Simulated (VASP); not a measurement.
# EuNbTe4 (P-6m2) in VASP: further runs

Runs on EuNbTe4. Level: PBE. Tasks: single point.

Everything below comes from runs of VASP 6.6.1. Logs are shortened: lines on timing, memory, paths and dates and some standing lists are left out, and cuts for length are marked.

### 1 The cell of the first run

The structure is hexagonal, space group P-6m2 (No. 187). Conventional cell: a = 6.496 Å, b = 6.496 Å, c = 5.127 Å, α = 90.00°, β = 90.00°, γ = 120.00°. Eu (site symmetry -6m2) has 15 Te at 3.75 to 4.14 Å and 3 Nb at 3.75 Å within 4.9 Å. Nb (site symmetry -6m2) has 9 Te at 3.18 to 3.75 Å and 3 Eu at 3.75 Å within 4.2 Å. Te (site symmetry -6m2) has 6 Te at 3.17 Å and 3 Eu at 3.75 Å and 3 Nb at 3.75 Å within 4.2 Å. Within 4.2 Å of Te (site symmetry mm2) lie 6 Te at 3.17 to 3.27 Å and 2 Nb at 3.18 Å and 4 Eu at 4.14 Å.

The cell was generated, and may not be a known phase.

### 2 Single point, PBE, collinear spin, ferromagnetic start

INCAR

```
SYSTEM = EuNbTe4
ALGO = Normal ; EDIFF = 1E-7
ENCUT = 520 ; GGA = PE
ISIF = 2 ; ISMEAR = 0
ISPIN = 2 ; LASPH = .True.
LCHARG = .False. ; LMAXMIX = 6
LORBIT = 11 ; LREAL = .False.
LWAVE = .False. ; MAGMOM = 7 0 0 0 0 0
NBANDS = 40 ; NELM = 150
PREC = Accurate ; SIGMA = 0.1
```

KPOINTS

```
k-points
0
Gamma
  3 3 4
  0 0 0
```

POSCAR

```
EuNbTe4
1.0
    6.4964270500      0.0000000000      0.0000000000
   -3.2482135300      5.6260708600      0.0000000000
    0.0000000000      0.0000000000      5.1266547600
Eu Nb Te
1 1 4
Direct
    0.6666666700      0.3333333300      0.0000000000
    0.0000000000      0.0000000000      0.0000000000
    0.3333333300      0.6666666700      0.0000000000
    0.6647169400      0.8323584700      0.5000000000
    0.1676415300      0.8323584700      0.5000000000
    0.1676415300      0.3352830600      0.5000000000
```

Potentials or basis: VASP PAW PBE potentials, release 64 (Eu, Nb_sv, Te).

On the command line:

```sh
$ cat potpaw_PBE.64/Eu/POTCAR potpaw_PBE.64/Nb_sv/POTCAR potpaw_PBE.64/Te/POTCAR > POTCAR
$ mpirun -np 1 vasp_std > vasp.out
```

OUTCAR:

```text
SYSTEM = EuNbTe4
   EDIFF = 1E-7
   ENCUT = 520
   GGA = PE
   ISIF = 2
   ISMEAR = 0
   ISPIN = 2
   LASPH = .True.
   LORBIT = 11
   LREAL = .False.
   NELM = 150
   PREC = Accurate

 ion  position               nearest neighbor table
   1  0.667  0.333  0.000-
   2  0.000  0.000  0.000-   4 3.18   4 3.18   6 3.18   6 3.18   5 3.18   5 3.18
   3  0.333  0.667  0.000-   5 3.17   5 3.17   4 3.17   4 3.17   6 3.17   6 3.17
   4  0.665  0.832  0.500-   3 3.17   3 3.17   2 3.18   2 3.18   6 3.23   5 3.23   6 3.27   5 3.27

   5  0.168  0.832  0.500-   3 3.17   3 3.17   2 3.18   2 3.18   4 3.23   6 3.23   4 3.27   6 3.27

   6  0.168  0.335  0.500-   3 3.17   3 3.17   2 3.18   2 3.18   4 3.23   5 3.23   4 3.27   5 3.27

  LATTYP: Found a hexagonal cell.
 ALAT       =     6.4964270500
 C/A-ratio  =     0.7891499005

  Lattice vectors:

 A1 = (   6.4964270500,   0.0000000000,   0.0000000000)
 A2 = (  -3.2482135300,   5.6260708600,   0.0000000000)
 A3 = (   0.0000000000,   0.0000000000,   5.1266547600)

Analysis of symmetry for initial positions (statically):
=====================================================================
 Subroutine PRICEL returns:
 Original cell was already a primitive cell.

 Routine SETGRP: Setting up the symmetry group for a
 hexagonal supercell.

 Subroutine GETGRP returns: Found 12 space group operations
 (whereof 12 operations were pure point group operations)
 out of a pool of 24 trial point group operations.

The static configuration has the point symmetry D_3h.

Analysis of symmetry for dynamics (positions and initial velocities):
=====================================================================
 Subroutine PRICEL returns:
 Original cell was already a primitive cell.

 Routine SETGRP: Setting up the symmetry group for a
 hexagonal supercell.

 Subroutine GETGRP returns: Found 12 space group operations
 (whereof 12 operations were pure point group operations)
 out of a pool of 24 trial point group operations.

The dynamic configuration has the point symmetry D_3h.

Analysis of structural, dynamic, and magnetic symmetry:
=====================================================================
 Subroutine PRICEL returns:
 Original cell was already a primitive cell.

 Routine SETGRP: Setting up the symmetry group for a
 hexagonal supercell.

 Subroutine GETGRP returns: Found 12 space group operations
 (whereof 12 operations were pure point group operations)
 out of a pool of 24 trial point group operations.

The overall configuration has the point symmetry D_3h.

 Subroutine INISYM returns: Found 12 space group operations
 (whereof 12 operations are pure point group operations),
 and found     1 'primitive' translations

----------------------------------------------------------------------------------------

                                     Primitive cell

  volume of cell :     187.3759

  direct lattice vectors                    reciprocal lattice vectors
     6.496427050  0.000000000  0.000000000     0.153930767  0.088871970  0.000000000
    -3.248213530  5.626070860  0.000000000     0.000000000  0.177743940  0.000000000
     0.000000000  0.000000000  5.126654760     0.000000000  0.000000000  0.195058971

  length of vectors
     6.496427050  6.496427053  5.126654760     0.177743940  0.177743940  0.195058971

  position of ions in fractional coordinates (direct lattice)
     0.666666670  0.333333330  0.000000000
     0.000000000  0.000000000  0.000000000
     0.333333330  0.666666670  0.000000000
     0.664716940  0.832358470  0.500000000
     0.167641530  0.832358470  0.500000000
     0.167641530  0.335283060  0.500000000

  ion indices of the primitive-cell ions
   primitive index   ion index
                 1           1
                 2           2
                 3           3
                 4           4
[... 32 lines left out ...]
  0.333333 -0.000000  0.000000      6.000000
  0.333333  0.333333  0.000000      2.000000
  0.000000  0.000000  0.250000      2.000000
  0.333333 -0.000000  0.250000     12.000000
  0.333333  0.333333  0.250000      4.000000
  0.000000  0.000000  0.500000      1.000000
  0.333333 -0.000000  0.500000      6.000000
  0.333333  0.333333  0.500000      2.000000
   k-points           NKPTS =      9   k-points in BZ     NKDIM =      9   number of bands    NBANDS=     40
   number of dos      NEDOS =    301   number of ions     NIONS =      6
   total plane-waves  NPLWV =  92160
   dimension x,y,z NGX =    48 NGY =   48 NGZ =   40
   dimension x,y,z NGXF=    96 NGYF=   96 NGZF=   80
   ions per type =               1   1   4
   NGX,Y,Z   is equivalent  to a cutoff of  12.28, 12.28, 12.97 a.u.
   NGXF,Y,Z  is equivalent  to a cutoff of  24.57, 24.57, 25.94 a.u.
 SYSTEM =  EuNbTe4
   PREC   = accura    normal or accurate (medium, high low for compatibility)
   ISTART =      0    job   : 0-new  1-cont  2-samecut
   ICHARG =      2    charge: 1-file 2-atom 10-const
   ISPIN  =      2    spin polarized calculation?
   LNONCOLLINEAR =      F non collinear calculations
   LSORBIT =      F    spin-orbit coupling
   LASPH  =      T    aspherical Exc in radial PAW
   ENCUT  =  520.0 eV  38.22 Ry    6.18 a.u.  12.08 12.08  9.53*2*pi/ulx,y,z
   NELM   =    150;   NELMIN=  2; NELMDL= -5     # of ELM steps
   EDIFF  = 0.1E-06   stopping-criterion for ELM
   LREAL  =      F    real-space projection
   EDIFFG = 0.1E-05   stopping-criterion for IOM
   NSW    =      0    number of steps for IOM
   IBRION =     -1    ionic relax: 0-MD 1-quasi-New 2-CG
   NFREE  =      0    steps in history (QN), initial steepest desc. (CG)
   ISIF   =      2    stress and relaxation
   ISYM   =      2    0-nonsym 1-usesym 2-fastsym
   POTIM  = 0.5000    time-step for ionic-motion
   TEBEG  =    0.0;   TEEND  =   0.0 temperature during run
   PSTRESS=    0.0 pullay stress
   NELECT =      54.0000    total number of electrons
   NUPDOWN=      -1.0000    fix difference up-down
   EMIN   =  10.00;   EMAX   =-10.00  energy-range for DOS
   EFERMI =   0.00;   METHOD = LEGACY
   ISMEAR =     0;   SIGMA  =   0.10  broadening in eV -4-tet -1-fermi 0-gaus
   EFERMI_NEDOS =   21; number of points for ismear=-14 and -15
   IALGO  =     38    algorithm
   IMIX   =      4    mixing-type and parameters
     AMIX     =   0.40;   BMIX     =  1.00
     AMIX_MAG =   1.60;   BMIX_MAG =  1.00
  volume/ion in A,a.u.               =      31.23       210.75
  Fermi-wavevector in a.u.,A,eV,Ry     =   1.081355  2.043464 15.909671  1.169328
  Thomas-Fermi vector in A             =   2.217369
   LORBIT       =     11    0 simple, 1 ext, 2 COOP (PROOUT), +10 PAW based schemes
   GGA     = PE    functional components
   LHFCALC =     F    Hartree Fock is set to
   AEXX    =    0.0000 exact exchange contribution
   IVDW    =     0    specifies the selected vdW correction
   LEPSILON=     F    determine dielectric tensor
   LRPA    =     F    only Hartree local field effects (RPA)
 spin polarized calculation
 Gauss-broadening in eV      SIGMA  =   0.10
  energy-cutoff  :      520.00
  volume of cell :      187.38
 maximum number of plane-waves:      5070
   NGX = 25   NGY = 25   NGZ = 19

 number of electron      53.9999996 magnetization       9.2534166

 Free energy of the ion-electron system (eV)
  ---------------------------------------------------
  ext. energy  EPLUGINS =         0.00000000
  ---------------------------------------------------
  free energy    TOTEN  =       -33.11165024 eV

  energy without entropy =      -33.07522507  energy(sigma->0) =      -33.09343765

 E-fermi :   6.4877     XC(G=0):  -9.5773

 val. band max:        6.4487615102   @ k =   0.3333  -0.0000   0.2500
 cond. band min:       6.4885356319   @ k =   0.3333  -0.0000   0.0000
 fundamental gap:      0.0397741217
 Fermi energy:         6.4877073086

 spin component 1

 k-point     1 :       0.0000    0.0000    0.0000
  band No.  band energies     occupation
      1     -49.3356      1.00000
      2     -35.4765      1.00000
      3     -25.4734      1.00000
      4     -25.4734      1.00000
      5     -25.3651      1.00000
      6     -14.3245      1.00000
[... 367 lines left out ...]
     38       8.7035      0.00000
     39       8.9026      0.00000
 Fermi energy:         6.4877073086

 spin component 2

 k-point     1 :       0.0000    0.0000    0.0000
  band No.  band energies     occupation
      1     -48.4022      1.00000
      2     -32.3050      1.00000
      3     -24.5258      1.00000
      4     -24.2885      1.00000
      5     -24.2885      1.00000
      6     -12.0173      1.00000
[... 367 lines left out ...]
     38      10.8164      0.00000
     39      10.8385      0.00000
 [bands above 39 left out]

------------------------ aborting loop because EDIFF is reached ----------------------------------------

  FORCE on cell =-STRESS in cart. coord.  units (eV):
  Direction    XX          YY          ZZ          XY          YZ          ZX
  --------------------------------------------------------------------------------------
  -------------------------------------------------------------------------------------
  Total       -0.4704161     -0.4704161     -2.7725034      0.0000000     -0.0000000      0.0000000
  in kB       -4.0223416     -4.0223416    -23.7065758      0.0000000     -0.0000000      0.0000000
  external PRESSURE =     -10.5837530 kB  Pullay stress =       0.0000000 kB

 VOLUME and BASIS-vectors are now :
 -----------------------------------------------------------------------------
  energy-cutoff  :      520.00
  volume of cell :      187.38
      direct lattice vectors                 reciprocal lattice vectors
     6.496427050  0.000000000  0.000000000     0.153930767  0.088871970  0.000000000
    -3.248213530  5.626070860  0.000000000     0.000000000  0.177743940  0.000000000
     0.000000000  0.000000000  5.126654760     0.000000000  0.000000000  0.195058971

 POSITION                                       TOTAL-FORCE (eV/Angst)
 -----------------------------------------------------------------------------------
      3.24821      1.87536      0.00000         0.000000      0.000000     -0.000000
      0.00000      0.00000      0.00000         0.000000      0.000000     -0.000000
     -0.00000      3.75071      0.00000         0.000000      0.000000     -0.000000
      1.61461      4.68291      2.56333         1.430945      0.826157     -0.000000
     -1.61461      4.68291      2.56333        -1.430945      0.826157     -0.000000
     -0.00000      1.88633      2.56333         0.000000     -1.652313      0.000000
 -----------------------------------------------------------------------------------
    total drift:                               -0.000060      0.000035      0.000000

  FREE ENERGIE OF THE ION-ELECTRON SYSTEM (eV)
  ---------------------------------------------------
  free  energy   TOTEN  =       -33.1116502359 eV

  energy  without entropy=      -33.0752250732  energy(sigma->0) =      -33.09343765

 total charge

# of ion       s       p       d       f       tot
--------------------------------------------------
    1        2.034   5.734   0.198   6.736  14.702
    2        2.129   5.930   2.438   0.000  10.497
    3        1.428   1.853   0.052   0.000   3.333
    4        1.434   1.810   0.064   0.000   3.308
    5        1.434   1.810   0.064   0.000   3.308
    6        1.434   1.810   0.064   0.000   3.308
--------------------------------------------------
tot          9.893  18.948   2.881   6.736  38.457

 magnetization (x)

# of ion       s       p       d       f       tot
--------------------------------------------------
    1       -0.006  -0.107   0.102   6.726   6.715
    2        0.035   0.016   1.339   0.000   1.390
    3        0.004   0.021   0.002   0.000   0.027
    4        0.004  -0.051   0.002   0.000  -0.044
    5        0.004  -0.051   0.002   0.000  -0.044
    6        0.004  -0.051   0.002   0.000  -0.044
--------------------------------------------------
tot          0.046  -0.222   1.450   6.726   8.000
```

Wall time 6.3 min (1 thread of Intel Xeon Platinum 8488C (Sapphire Rapids), shared host); peak memory 0.44 GiB.

What came out:

| Quantity | Value |
| --- | --- |
| Free energy | -33.1117 eV |
| Pressure | -1.1 GPa |
| Largest force | 1.652 eV/Å |
| Net moment | 9.25 μB per cell |
| Site moments | Eu +6.71; Nb +1.39; Te +0.03, -0.04 (each value once) μB |
| Valence electrons inside the program's atomic spheres | Eu 14.70; Nb 10.50; Te 3.33, 3.31 (each value once) |

Forces in eV/Å, atoms in the order of the input:
```
Eu   0.000  0.000  0.000
Nb   0.000  0.000  0.000
Te   0.000  0.000  0.000
Te   1.431  0.826  0.000
Te  -1.431  0.826  0.000
Te   0.000 -1.652  0.000
```

Stress tensor (GPa, compression positive):
```
-0.40  0.00  0.00
 0.00 -0.40  0.00
 0.00  0.00 -2.37
```

Caveat: the k points lie up to 0.37 Å⁻¹ apart; spin-orbit coupling is left out, which moves the levels of the heavy elements; a cell with one magnetic atom can't hold antiferromagnetic order, which such compounds often take; semilocal functionals describe open f shells poorly, which spoils levels, moments and volumes; forces of over 1 eV/Å act on the atoms, so gaps and moduli don't describe the material at rest. The state reached can hang on the start; a lower one may exist.

(Continued in part 2 of 2.)
